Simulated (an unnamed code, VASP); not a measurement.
# ZrO2: VASP beside the unnamed code

```
CELL_PARAMETERS angstrom
0.00000 2.53500 2.53500
2.53500 0.00000 2.53500
2.53500 2.53500 0.00000
ATOMIC_POSITIONS crystal
Zr 0.99896 0.99896 0.00104
O 0.25296 0.25296 0.24704
O 0.75296 0.75296 0.74704
```

Change from the starting cell: mode 4 (250.5 1/cm) frozen in, largest displacement +0.015 Å.

Alike in both runs: task single point; functional PBE; k mesh 8 × 8 × 8; occupations gaussian, width 0.05 eV; no spin polarisation.

```csv
,VASP,unnamed code
version,VASP 6.6.1,unnamed code
potentials or method,"VASP PAW PBE potentials, release 64 (Zr_sv, O)","scalar-relativistic, plane waves, PAW"
plane-wave cutoff (eV),600,420
valence electrons in the cell,24,24
```

The unnamed code gave:

```
gap on the k mesh at the Fermi level (eV) : 3.39
least direct gap on the mesh (eV)         : 3.84
pressure (GPa)                            : 6.8
rms of the force components (eV/Å)        : 0.045
```

Which values does VASP return?

gap on the k mesh at the Fermi level (eV): 3.39; least direct gap on the mesh (eV): 3.84; pressure (GPa): 6.9; rms of the force components (eV/Å): 0.046.

Atom by atom the forces differ by 0.001 eV/Å (rms over components).

Cost of the runs:

|  | VASP | unnamed code |
| --- | --- | --- |
| wall time | not given | 0.55 s |
| run on | 1 core | 2 threads |
| processor | Intel Xeon 8259CL | AMD EPYC 9R45 (Zen 5) |
| launch command | `mpirun -np 1 vasp_std > vasp.out` | `dft run input.yaml --threads 2 --pin off --max-ram 5120MiB --backend cpu --events-out ev --progress --plain --runs-dir out` |

Each time is that of a single run on a shared host, so it is rough. A time includes anything else that the run computed. The unnamed code was a development build. These times show the scale of the cost.
